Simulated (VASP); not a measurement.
# B (P6_3/mmc) in VASP: single point with PBE

Aim: the single point of B with PBE.

All numbers are computed with VASP 6.6.1; they aren't measurements. Logs are shortened: lines on timing, memory, paths and dates and some standing lists are left out, and cuts for length are marked.

**1. The cell of the first run**

Symmetry: P6_3/mmc, No. 194, hexagonal system. The conventional cell has a = 1.711 Å, b = 1.711 Å, c = 26.422 Å, α = 90.00°, β = 90.00°, γ = 120.00°. B (site symmetry 3m) has 6 B at 1.71 Å within 2.3 Å. B (site symmetry -6m2) has 6 B at 1.71 Å within 2.3 Å.

This isn't the form of B at room conditions, which is rhombohedral.

**2. Single point, PBE**

File POSCAR:

```
B
1.0
    1.7108306102      0.0000000000      0.0000000000
   -0.8554153051      1.4816227701      0.0000000000
    0.0000000000      0.0000000000     26.4220089986
B
6
Direct
    0.6666666667      0.3333333333      0.9167219346
    0.0000000000      0.0000000000      0.2500000000
    0.6666666667      0.3333333333      0.5832780654
    0.3333333333      0.6666666667      0.4167219346
    0.0000000000      0.0000000000      0.7500000000
    0.3333333333      0.6666666667      0.0832780654
```

File INCAR.step1:

```
SYSTEM = B
  PREC = Accurate
  ENCUT = 520
  EDIFF = 1E-6
  ISMEAR = 0
  SIGMA = 0.1
  LREAL = .FALSE.
  LASPH = .TRUE.
  NELM = 100
  ALGO = Normal
  ISIF = 2
  LWAVE = .FALSE.
  LCHARG = .TRUE.
  GGA = PE
  NBANDS = 18
```

File KPOINTS.step1:

```
regular mesh
0
G
  24 24 2
  0 0 0
```

File INCAR.step2:

```
SYSTEM = B
  PREC = Accurate
  ENCUT = 520
  EDIFF = 1E-6
  ISMEAR = -5
  SIGMA = 0.1
  LREAL = .FALSE.
  LASPH = .TRUE.
  NELM = 100
  ALGO = Normal
  ISIF = 2
  LWAVE = .FALSE.
  LCHARG = .FALSE.
  GGA = PE
  LORBIT = 10
  NBANDS = 18
  NEDOS = 1001
  ICHARG = 11
```

File KPOINTS.step2:

```
regular mesh
0
G
  36 36 3
  0 0 0
```

Potentials or basis: VASP PAW PBE potentials, release 64 (B).

Launch:

```sh
> cat potpaw_PBE.64/B/POTCAR > POTCAR
> cp INCAR.step1 INCAR
> cp KPOINTS.step1 KPOINTS
> mpirun -np 1 vasp_std > vasp.out
> cp INCAR.step2 INCAR
> cp KPOINTS.step2 KPOINTS
> mpirun -np 1 vasp_std > vasp.out
```

OUTCAR:

```text
SYSTEM = B
   PREC = Accurate
   ENCUT = 520
   EDIFF = 1E-6
   ISMEAR = -5
   LREAL = .FALSE.
   LASPH = .TRUE.
   NELM = 100
   ISIF = 2
   GGA = PE
   LORBIT = 10
   ICHARG = 11

 ion  position               nearest neighbor table
   1  0.667  0.333  0.917-
   2  0.000  0.000  0.250-
   3  0.667  0.333  0.583-
   4  0.333  0.667  0.417-
   5  0.000  0.000  0.750-
   6  0.333  0.667  0.083-

  LATTYP: Found a hexagonal cell.
 ALAT       =     1.7108306102
 C/A-ratio  =    15.4439655458

  Lattice vectors:

 A1 = (   1.7108306102,   0.0000000000,   0.0000000000)
 A2 = (  -0.8554153051,   1.4816227701,   0.0000000000)
 A3 = (   0.0000000000,   0.0000000000,  26.4220089986)

Analysis of symmetry for initial positions (statically):
=====================================================================
 Subroutine PRICEL returns:
 Original cell was already a primitive cell.

 Routine SETGRP: Setting up the symmetry group for a
 hexagonal supercell.

 Subroutine GETGRP returns: Found 24 space group operations
 (whereof 12 operations were pure point group operations)
 out of a pool of 24 trial point group operations.

The static configuration has the point symmetry D_3d.
 The point group associated with its full space group is D_6h.

Analysis of symmetry for dynamics (positions and initial velocities):
=====================================================================
 Subroutine PRICEL returns:
 Original cell was already a primitive cell.

 Routine SETGRP: Setting up the symmetry group for a
 hexagonal supercell.

 Subroutine GETGRP returns: Found 24 space group operations
 (whereof 12 operations were pure point group operations)
 out of a pool of 24 trial point group operations.

The dynamic configuration has the point symmetry D_3d.
 The point group associated with its full space group is D_6h.

 Subroutine INISYM returns: Found 24 space group operations
 (whereof 12 operations are pure point group operations),
 and found     1 'primitive' translations

----------------------------------------------------------------------------------------

                                     Primitive cell

  volume of cell :      66.9747

  direct lattice vectors                    reciprocal lattice vectors
     1.710830610  0.000000000  0.000000000     0.584511403  0.337467816  0.000000000
[... 110 lines left out ...]
   EFERMI =   0.00;   METHOD = LEGACY
   ISMEAR =    -5;   SIGMA  =   0.10  broadening in eV -4-tet -1-fermi 0-gaus
   EFERMI_NEDOS =   21; number of points for ismear=-14 and -15
   IALGO  =     38    algorithm
   IMIX   =      4    mixing-type and parameters
     AMIX     =   0.40;   BMIX     =  1.00
     AMIX_MAG =   1.60;   BMIX_MAG =  1.00
  volume/ion in A,a.u.               =      11.16        75.33
  Fermi-wavevector in a.u.,A,eV,Ry     =   1.056482  1.996462 15.186205  1.116155
  Thomas-Fermi vector in A             =   2.191720
   LORBIT       =     10    0 simple, 1 ext, 2 COOP (PROOUT), +10 PAW based schemes
   GGA     = PE    functional components
   LHFCALC =     F    Hartree Fock is set to
   AEXX    =    0.0000 exact exchange contribution
   IVDW    =     0    specifies the selected vdW correction
   LEPSILON=     F    determine dielectric tensor
   LRPA    =     F    only Hartree local field effects (RPA)
 non-spin polarized calculation
 Fermi weights with tetrahedron method with Bloechl corrections
  energy-cutoff  :      520.00
  volume of cell :       66.97
 maximum number of plane-waves:      1850
 NGX is ok and might be reduce to    14

 number of electron      18.0000000 magnetization

 Free energy of the ion-electron system (eV)
  ---------------------------------------------------
  ext. energy  EPLUGINS =         0.00000000
  ---------------------------------------------------
  free energy    TOTEN  =       -35.99166189 eV

  energy without entropy =      -35.99166189  energy(sigma->0) =      -35.99166189

 E-fermi :   3.7740     XC(G=0):  -8.8132

 val. band max:        3.7442958411   @ k =   0.3333   0.0278   0.3333
 cond. band min:       3.7765597473   @ k =   0.2500   0.1389   0.3333
 fundamental gap:      0.0322639061
 Fermi energy:         3.7740007652

 k-point     1 :       0.0000    0.0000    0.0000
  band No.  band energies     occupation
      1     -13.3055      2.00000
      2     -13.2907      2.00000
      3     -13.2900      2.00000
      4     -13.2597      2.00000
      5     -13.2594      2.00000
      6     -13.2439      2.00000
[... 481 lines left out ...]
      5     -12.1783      2.00000
      6     -12.1648      2.00000
[... 10 lines left out ...]
     17       9.3432      0.00000
     18      11.0306      0.00000

 [... further k-points ...]

------------------------ aborting loop because EDIFF is reached ----------------------------------------

  FORCE on cell =-STRESS in cart. coord.  units (eV):
  Direction    XX          YY          ZZ          XY          YZ          ZX
  --------------------------------------------------------------------------------------
  -------------------------------------------------------------------------------------
  Total        0.1212072      0.1212072     -0.6567284     -0.0000000      0.0000000      0.0000000
  in kB        2.8995359      2.8995359    -15.7103522     -0.0000000      0.0000000      0.0000000
  external PRESSURE =      -3.3037601 kB  Pullay stress =       0.0000000 kB

 VOLUME and BASIS-vectors are now :
 -----------------------------------------------------------------------------
  energy-cutoff  :      520.00
  volume of cell :       66.97
      direct lattice vectors                 reciprocal lattice vectors
     1.710830610  0.000000000  0.000000000     0.584511403  0.337467816  0.000000000
    -0.855415305  1.481622770  0.000000000     0.000000000  0.674935632  0.000000000
     0.000000000  0.000000000 26.422008999     0.000000000  0.000000000  0.037847236

 POSITION                                       TOTAL-FORCE (eV/Angst)
 -----------------------------------------------------------------------------------
      0.85542      0.49387     24.22164         0.000000     -0.000000      0.000332
      0.00000      0.00000      6.60550         0.000000     -0.000000     -0.000000
      0.85542      0.49387     15.41138        -0.000000      0.000000     -0.000332
     -0.00000      0.98775     11.01063        -0.000000      0.000000      0.000332
      0.00000      0.00000     19.81651         0.000000     -0.000000      0.000000
     -0.00000      0.98775      2.20037         0.000000     -0.000000     -0.000332
 -----------------------------------------------------------------------------------
    total drift:                               -0.000000      0.000000      0.000000

  FREE ENERGIE OF THE ION-ELECTRON SYSTEM (eV)
  ---------------------------------------------------
  free  energy   TOTEN  =       -35.9916618930 eV

  energy  without entropy=      -35.9916618930  energy(sigma->0) =      -35.99166189

 total charge

# of ion       s       p       d       tot
------------------------------------------
    1        0.641   1.437   0.000   2.078
    2        0.641   1.437   0.000   2.078
    3        0.641   1.437   0.000   2.078
    4        0.641   1.437   0.000   2.078
    5        0.641   1.437   0.000   2.078
    6        0.641   1.437   0.000   2.078
--------------------------------------------------
tot          3.848   8.620   0.000  12.468
```

Wall time 7.4 min (1 thread of Intel Xeon 8259CL, shared host); peak memory 0.32 GiB.

What came out:

* Valence electrons inside the program's atomic spheres: B 2.08

Caveat: this functional lacks dispersion, which binds layers or chains, so the pressure and a relaxed spacing across them are unreliable.
